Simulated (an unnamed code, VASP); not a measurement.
One calculation of Hg, two programs

The input INCAR:

```
SYSTEM = Hg
PREC = Accurate ; ENCUT = 500
EDIFF = 1E-7 ; ISMEAR = -1
SIGMA = 0.1 ; LREAL = .False.
LASPH = .True. ; NELM = 120
ALGO = Normal ; ISIF = 3
LWAVE = .False. ; LCHARG = .False.
GGA = RE ; IBRION = 2
NSW = 80 ; EDIFFG = -0.01
GGA_COMPAT = .False. ; NELMIN = 4
```

KPOINTS

```
Automatic mesh
0
Gamma
  11 11 11
  0 0 0
```

Contents of POSCAR:

```
Hg
1.0
    2.9208326038      0.0000000000      0.0000000000
    0.0000000000      2.9208326038      0.0000000000
    0.0000000000      0.0000000000      2.9208326038
Hg
1
Direct
    0.0000000000      0.0000000000      0.0000000000
```

Input for the unnamed code:

```yaml
crystal:
  lattice:
    - [2.9208326038, 0.0, 0.0]
    - [0.0, 2.9208326038, 0.0]
    - [0.0, 0.0, 2.9208326038]
  atoms:
    - { symbol: Hg, position: [0.0, 0.0, 0.0] }
hamiltonian:
  xc: revpbe
  pseudopotentials:
    kind: paw
    paw:
      Hg: "pseudopotentials/Hg.paw"
basis:
  ecutwfc: 420
  fft_grid_basis: typed
kpoints:
  mp_grid: { grid: [11, 11, 11], shift: [0, 0, 0] }
magnetization:
  spin_polarized: false
scf:
  occupations: { method: fermi_dirac, width: 0.1 }
relax:
  max_steps: 60
  f_tol: 0.01
  cell: {}
```

Alike in both runs: task relaxation of cell and atoms; functional revPBE; k mesh 11 × 11 × 11; occupations fermi-dirac, width 0.1 eV; no spin polarisation.

|  | VASP | unnamed code |
| --- | --- | --- |
| version | VASP 6.6.1 | unnamed code |
| potentials or method | VASP PAW PBE potentials, release 64 (Hg), cutoff 500 eV | plane waves (420 eV) with PAW, scalar-relativistic |
| valence electrons in the cell | 12 | 20 |

VASP gave:

```
relaxed volume (Å³/atom)                                     : 73.67
relaxed cell length with the largest relative difference (Å) : 4.192
```

Task: What did the unnamed code give for the same quantities?

Result: Relaxed volume (Å³/atom): 117.86; relaxed cell length with the largest relative difference (Å): 4.903.

VASP's potentials were made for PBE, not for revPBE. One of these differences is far larger than is usual between the two programs; its cause wasn't traced. VASP's potentials hold 12 valence electrons a cell and the unnamed code's 20, so a difference there can come from the potentials and not from the codes.

Spin-orbit coupling is off throughout. Noted on VASP's run: the volume moved by over 15 %.

Cost of the runs:

|  | unnamed code | VASP |
| --- | --- | --- |
| wall time | 29 s | not given |
| run on | 2 threads | 1 core |
| processor | Arm Neoverse V2 | Intel Xeon Platinum 8259CL (Skylake/Cascade Lake) |
| launch command | not recorded | `mpirun -np 1 vasp_std > vasp.out` |

Each run was timed once on a host shared with other jobs, which can slow it. The unnamed code's time covers its whole relaxation, of 33 steps. The unnamed code was a development build.
